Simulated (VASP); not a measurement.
# Si14Ni16W (a cell with a defect) in VASP: single point with PBE

Aim: the single point of Si14Ni16W (a cell with a defect) with PBE.

Everything below comes from runs of VASP 6.6.1. Logs are shortened: lines on timing, memory, paths and dates and some standing lists are left out, and cuts for length are marked.

## 1. The cell of the first run

The cell holds a defect, 31 atoms: a = 8.324 Å, b = 8.324 Å, c = 8.324 Å, α = 103.76°, β = 131.83°, γ = 95.47°.

## 2. Single point, PBE

INCAR

```
  PREC = Accurate
  ENCUT = 520
  EDIFF = 1E-6
  ISMEAR = 1
  SIGMA = 0.1
  LREAL = Auto
  LASPH = T
  NELM = 120
  ALGO = Normal
  ISIF = 2
  LWAVE = F
  LCHARG = T
  GGA = PE
  LELF = T
  LVHAR = T
  NBANDS = 136
  GGA_COMPAT = F
```

KPOINTS

```
Automatic mesh
0
Gamma
  3 2 3
```

POSCAR

```
Si14Ni16W
1.0
   -5.1384089300      3.3970617500      5.5985038700
    5.1384089300     -3.3970617500      5.5985038700
    5.1384089300      3.3970617500     -5.5985038700
Si W Ni
14 1 16
Direct
    0.1694643310      0.1960179467      0.7818949037
    0.1669504285      0.6934171040      0.3033444224
    0.6684378148      0.2018668304      0.2796119885
    0.3288807206      0.2969641544      0.2081323874
    0.8356811174      0.2966370762      0.7152106357
    0.8395085653      0.7846431124      0.2264911943
    0.3391734421      0.1345548752      0.5411223953
    0.3310043406      0.6174519972      0.0342535375
    0.8285492506      0.1103311565      0.0280188512
    0.8314975783      0.6173347302      0.5416175958
    0.1712595715      0.3834688672      0.4682655811
    0.1774461585      0.8800155777      0.9621211685
    0.6681900824      0.3817590123      0.9682365930
    0.6668973387      0.8828952976      0.4539383648
    0.6545832540      0.7521195545      0.8105209782
    0.4734217216      0.0919249643      0.8736238837
    0.4686559392      0.6003253685      0.3822414262
    0.9699659653      0.0936964065      0.3742613095
    0.9693574638      0.6030135830      0.8881541286
    0.0270308868      0.3946052164      0.1171927491
    0.0249449214      0.8959497228      0.6151115795
    0.5396501381      0.4169667824      0.6280916504
    0.5358161113      0.8966124961      0.1116541107
    0.0320725305      0.4078564671      0.6327465307
    0.0640256541      0.9079401594      0.1561098895
    0.5251469897      0.4068275430      0.1278576734
    0.5003846334      0.9215233554      0.5825376633
    0.4729729427      0.0990338798      0.3648954871
    0.4677220096      0.5785630842      0.8713284244
    0.9650188014      0.0801024752      0.8657391649
    0.9676470513      0.5769469672      0.3744632378
```

Potentials or basis: VASP PAW PBE potentials, release 64 (Si, W_sv, Ni).

Launch:

```sh
$ cat potpaw_PBE.64/Si/POTCAR potpaw_PBE.64/W_sv/POTCAR potpaw_PBE.64/Ni/POTCAR > POTCAR
$ mpirun -np 1 vasp_std > vasp.out
```

OUTCAR:

```text
PREC = Accurate
   ENCUT = 520
   EDIFF = 1E-6
   ISMEAR = 1
   LREAL = Auto
   LASPH = T
   NELM = 120
   ISIF = 2
   GGA = PE

 ion  position               nearest neighbor table
   1  0.169  0.196  0.782-  21 2.27  26 2.32  24 2.34  18 2.42  16 2.43  30 2.43   4 2.67   5 2.71
                             7 3.11
   2  0.167  0.693  0.303-  27 2.24  20 2.27  31 2.31  25 2.31  17 2.40  19 2.48   6 2.59  15 3.21

   3  0.668  0.202  0.280-  26 2.31  23 2.31  28 2.33  24 2.34  16 2.41  18 2.42   4 2.72   5 2.72
                             9 3.15
   4  0.329  0.297  0.208-  28 2.27  17 2.30  26 2.33  30 2.36  20 2.39  22 2.47   1 2.67   3 2.72
[... 41 lines left out ...]
  25  0.064  0.908  0.156-   2 2.31  12 2.33   7 2.36  15 2.42   6 2.50   9 2.55  19 2.57  28 2.63
                            18 2.66  30 2.79  27 2.89
  26  0.525  0.407  0.128-  13 2.29   3 2.31   1 2.32   4 2.33   8 2.41  10 2.45  29 2.66  17 2.67
                            31 2.71  16 2.73
  27  0.500  0.922  0.583-   2 2.24  14 2.25   7 2.28  15 2.37  28 2.51   9 2.57  16 2.66  17 2.67
                            30 2.76  25 2.89
  28  0.473  0.099  0.365-   4 2.27   5 2.31   3 2.33   7 2.35  12 2.42  14 2.45  27 2.51  25 2.63
                            22 2.73  23 2.74
  29  0.468  0.579  0.871-   8 2.27  13 2.34  11 2.36   6 2.37  15 2.39  22 2.60  23 2.65  26 2.66
                            24 2.68
  30  0.965  0.080  0.866-   9 2.26   4 2.36   5 2.37  14 2.41  12 2.42   1 2.43  21 2.64  20 2.68
                            27 2.76  25 2.79  15 3.29
  31  0.968  0.577  0.374-   6 2.29  10 2.30   2 2.31  11 2.33  13 2.38  24 2.63  20 2.67  21 2.69
                            26 2.71

  LATTYP: Found a body centered orthorhombic cell.
 ALAT       =     6.7941235000
 B/A-ratio  =     1.5126039231
 C/A-ratio  =     1.6480430095

  Lattice vectors:

 A1 = (   5.1384089300,   3.3970617500,   5.5985038700)
 A2 = (  -5.1384089300,  -3.3970617500,   5.5985038700)
 A3 = (   5.1384089300,  -3.3970617500,  -5.5985038700)

Analysis of symmetry for initial positions (statically):
=====================================================================
 Subroutine PRICEL returns:
 Original cell was already a primitive cell.

 Routine SETGRP: Setting up the symmetry group for a
 body centered orthorhombic supercell.

 Subroutine GETGRP returns: Found  1 space group operations
 (whereof  1 operations were pure point group operations)
 out of a pool of  8 trial point group operations.

The static configuration has the point symmetry C_1 .

Analysis of symmetry for dynamics (positions and initial velocities):
=====================================================================
 Subroutine PRICEL returns:
 Original cell was already a primitive cell.

 Routine SETGRP: Setting up the symmetry group for a
 body centered orthorhombic supercell.

 Subroutine GETGRP returns: Found  1 space group operations
 (whereof  1 operations were pure point group operations)
 out of a pool of  8 trial point group operations.

The dynamic configuration has the point symmetry C_1 .

 Subroutine INISYM returns: Found  1 space group operations
 (whereof  1 operations are pure point group operations),
 and found     1 'primitive' translations

----------------------------------------------------------------------------------------

                                     Primitive cell

  volume of cell :     390.8986

  direct lattice vectors                    reciprocal lattice vectors
    -5.138408930  3.397061750  5.598503870     0.000000000  0.147186020  0.089309575
     5.138408930 -3.397061750  5.598503870     0.097306385  0.000000000  0.089309575
     5.138408930  3.397061750 -5.598503870     0.097306385  0.147186020  0.000000000

  length of vectors
     8.323852500  8.323852500  8.323852500     0.172162495  0.132078510  0.176443354

  position of ions in fractional coordinates (direct lattice)
     0.169464331  0.196017947  0.781894904
     0.166950429  0.693417104  0.303344422
     0.668437815  0.201866830  0.279611989
     0.328880721  0.296964154  0.208132387
     0.835681117  0.296637076  0.715210636
     0.839508565  0.784643112  0.226491194
[... 23 lines left out ...]
     0.965018801  0.080102475  0.865739165
     0.967647051  0.576946967  0.374463238

  ion indices of the primitive-cell ions
   primitive index   ion index
                 1           1
                 2           2
                 3           3
                 4           4
                 5           5
                 6           6
[... 23 lines left out ...]
                30          30
                31          31

[... 26 lines left out ...]
|           W WW W  AAAAAA  RRRRR   N  N N  II  N  N N  G  GGG   !            |
|           WW  WW  A    A  R   R   N   NN  II  N   NN  G    G                |
|           W    W  A    A  R    R  N    N  II  N    N   GGGG   !!!           |
|                                                                             |
|     Your reciprocal lattice and k-lattice belong to different lattice       |
|     classes:                                                                |
|                                                                             |
|        The reciprocal lattice is face-centered orthorhombic,                |
|        whereas your k-lattice is triclinic.                                 |
|                                                                             |
|     Results are often still useful ...                                      |
|                                                                             |
 -----------------------------------------------------------------------------

 WARNING: IBZKPT: internal override: KBLOWUP is changed to .FALSE.
      ... skipping the blow-up phase ...

 Subroutine IBZKPT returns following result:
 ===========================================

 Found     10 irreducible k-points:

 Following reciprocal coordinates:
            Coordinates               Weight
  0.000000  0.000000  0.000000      1.000000
  0.333333  0.000000 -0.000000      2.000000
  0.000000  0.500000  0.000000      1.000000
  0.333333  0.500000  0.000000      2.000000
  0.000000  0.000000  0.333333      2.000000
  0.333333  0.000000  0.333333      2.000000
 -0.333333  0.000000  0.333333      2.000000
  0.000000  0.500000  0.333333      2.000000
  0.333333  0.500000  0.333333      2.000000
 -0.333333  0.500000  0.333333      2.000000
   k-points           NKPTS =     10   k-points in BZ     NKDIM =     10   number of bands    NBANDS=    136
   number of dos      NEDOS =    301   number of ions     NIONS =     31
   total plane-waves  NPLWV = 262144
   dimension x,y,z NGX =    64 NGY =   64 NGZ =   64
   dimension x,y,z NGXF=   128 NGYF=  128 NGZF=  128
   ions per type =              14   1  16
   NGX,Y,Z   is equivalent  to a cutoff of  12.78, 12.78, 12.78 a.u.
   NGXF,Y,Z  is equivalent  to a cutoff of  25.56, 25.56, 25.56 a.u.
 SYSTEM =  unknown system
   PREC   = accura    normal or accurate (medium, high low for compatibility)
   ISTART =      0    job   : 0-new  1-cont  2-samecut
   ICHARG =      2    charge: 1-file 2-atom 10-const
   ISPIN  =      1    spin polarized calculation?
   LNONCOLLINEAR =      F non collinear calculations
   LSORBIT =      F    spin-orbit coupling
   LASPH  =      T    aspherical Exc in radial PAW
   ENCUT  =  520.0 eV  38.22 Ry    6.18 a.u.  15.48 15.48 15.48*2*pi/ulx,y,z
   NELM   =    120;   NELMIN=  2; NELMDL= -5     # of ELM steps
   EDIFF  = 0.1E-05   stopping-criterion for ELM
   LREAL  =      T    real-space projection
   EDIFFG = 0.1E-04   stopping-criterion for IOM
   NSW    =      0    number of steps for IOM
   IBRION =     -1    ionic relax: 0-MD 1-quasi-New 2-CG
   NFREE  =      0    steps in history (QN), initial steepest desc. (CG)
   ISIF   =      2    stress and relaxation
   ISYM   =      2    0-nonsym 1-usesym 2-fastsym
   POTIM  = 0.5000    time-step for ionic-motion
   TEBEG  =    0.0;   TEEND  =   0.0 temperature during run
   PSTRESS=    0.0 pullay stress
   NELECT =     230.0000    total number of electrons
   NUPDOWN=      -1.0000    fix difference up-down
   EMIN   =  10.00;   EMAX   =-10.00  energy-range for DOS
   EFERMI =   0.00;   METHOD = LEGACY
   ISMEAR =     1;   SIGMA  =   0.10  broadening in eV -4-tet -1-fermi 0-gaus
   EFERMI_NEDOS =   21; number of points for ismear=-14 and -15
   IALGO  =     38    algorithm
   IMIX   =      4    mixing-type and parameters
     AMIX     =   0.40;   BMIX     =  1.00
     AMIX_MAG =   1.60;   BMIX_MAG =  1.00
  volume/ion in A,a.u.               =      12.61        85.09
  Fermi-wavevector in a.u.,A,eV,Ry     =   1.371817  2.592358 25.604546  1.881881
  Thomas-Fermi vector in A             =   2.497480
   LORBIT       =      0    0 simple, 1 ext, 2 COOP (PROOUT), +10 PAW based schemes
   GGA     = PE    functional components
   LHFCALC =     F    Hartree Fock is set to
   AEXX    =    0.0000 exact exchange contribution
   IVDW    =     0    specifies the selected vdW correction
   LEPSILON=     F    determine dielectric tensor
   LRPA    =     F    only Hartree local field effects (RPA)
 non-spin polarized calculation
 Methfessel and Paxton  Order N= 1 SIGMA  =   0.10
  energy-cutoff  :      520.00
  volume of cell :      390.90
 maximum number of plane-waves:     10544
 NGX is ok and might be reduce to    64
   NGX = 31   NGY = 31   NGZ = 31

 number of electron     230.0000007 magnetization

 Free energy of the ion-electron system (eV)
  ---------------------------------------------------
  ext. energy  EPLUGINS =         0.00000000
  ---------------------------------------------------
  free energy    TOTEN  =      -188.02838259 eV

  energy without entropy =     -188.02651206  energy(sigma->0) =     -188.02775908

 E-fermi :   9.8027     XC(G=0): -12.1121

 val. band max:        9.7889984535   @ k =   0.3333   0.5000   0.3333
 cond. band min:       9.8290023586   @ k =   0.3333   0.5000   0.0000
 fundamental gap:      0.0400039051
 Fermi energy:         9.8027233482

 k-point     1 :       0.0000    0.0000    0.0000
  band No.  band energies     occupation
      1     -64.8641      2.00000
      2     -29.0728      2.00000
      3     -29.0523      2.00000
      4     -29.0317      2.00000
      5      -2.7705      2.00000
      6      -1.1205      2.00000
[... 1289 lines left out ...]
    126      11.7662     -0.00000
    127      11.8003     -0.00000
 [bands above 127 left out]

------------------------ aborting loop because EDIFF is reached ----------------------------------------

  FORCE on cell =-STRESS in cart. coord.  units (eV):
  Direction    XX          YY          ZZ          XY          YZ          ZX
  --------------------------------------------------------------------------------------
  -------------------------------------------------------------------------------------
  Total       -4.8732459     -3.9416476      1.1298676     -0.4789940     -2.4226880      0.3362989
  in kB      -19.9739900    -16.1556450      4.6309922     -1.9632543     -9.9298796      1.3783893
  external PRESSURE =     -10.4995476 kB  Pullay stress =       0.0000000 kB

 VOLUME and BASIS-vectors are now :
 -----------------------------------------------------------------------------
  energy-cutoff  :      520.00
  volume of cell :      390.90
      direct lattice vectors                 reciprocal lattice vectors
    -5.138408930  3.397061750  5.598503870     0.000000000  0.147186020  0.089309575
     5.138408930 -3.397061750  5.598503870     0.097306385  0.000000000  0.089309575
     5.138408930  3.397061750 -5.598503870     0.097306385  0.147186020  0.000000000

 POSITION                                       TOTAL-FORCE (eV/Angst)
 -----------------------------------------------------------------------------------
      4.15414      2.56594     -2.33129         0.007061     -0.000244     -0.002296
      4.26391     -0.75796      3.11850        -0.001291     -0.009942      0.007265
     -0.96067      2.53483      3.30700        -0.008163      0.009611      0.007443
      0.90547      0.81546      2.33856         0.021431     -0.010898     -0.011659
      0.90522      4.26078      2.33518        -0.002938      0.005526     -0.001027
      0.88188      0.95579      7.82481        -0.009586     -0.001429      0.007010
[... 23 lines left out ...]
     -0.09854      5.94708      1.00427        -0.016118      0.004087      0.001481
     -0.08343      2.59931      6.55098        -0.003842      0.005884     -0.005678
 -----------------------------------------------------------------------------------
    total drift:                               -0.000112      0.003638      0.000280

  FREE ENERGIE OF THE ION-ELECTRON SYSTEM (eV)
  ---------------------------------------------------
  free  energy   TOTEN  =      -188.0283825906 eV

  energy  without entropy=     -188.0265120614  energy(sigma->0) =     -188.02775908
```

Wall time 73 min (1 thread of Intel Xeon 8259CL, shared host); peak memory 0.79 GiB.

Results:

| Item | Value |
| --- | --- |
| Free energy | -188.0284 eV |
| Pressure | -1.0 GPa |
| Largest force | 0.046 eV/Å |
| Band gap on the k mesh | zero (bands 115 and 116 overlap by 0.15 eV) |

Forces on the atoms (eV/Å):
```
Si   0.007  0.000 -0.002
Si  -0.001 -0.010  0.007
Si  -0.008  0.010  0.007
Si   0.021 -0.011 -0.012
Si  -0.003  0.006 -0.001
Si  -0.010 -0.001  0.007
Si   0.001 -0.007  0.004
Si   0.002 -0.002 -0.012
Si  -0.017  0.012 -0.007
Si   0.008  0.000 -0.018
Si  -0.008  0.010  0.000
Si   0.007  0.001  0.000
Si  -0.003 -0.008  0.011
Si   0.001  0.000 -0.005
W   -0.004  0.008  0.007
Ni   0.004 -0.002 -0.014
Ni   0.004 -0.012  0.001
Ni   0.015 -0.008 -0.003
Ni   0.019  0.010 -0.010
Ni  -0.014 -0.005 -0.007
Ni  -0.009  0.001  0.005
Ni  -0.008  0.000  0.023
Ni  -0.011  0.010  0.003
Ni   0.007 -0.005  0.000
Ni   0.000  0.010  0.012
Ni   0.013 -0.002  0.006
Ni   0.027 -0.023  0.030
Ni  -0.008  0.005 -0.009
Ni  -0.011  0.003 -0.019
Ni  -0.016  0.004  0.001
Ni  -0.004  0.006 -0.006
```

Caveat: the k points lie up to 0.41 Å⁻¹ apart; spin-orbit coupling is left out, which moves the levels of the heavy elements.
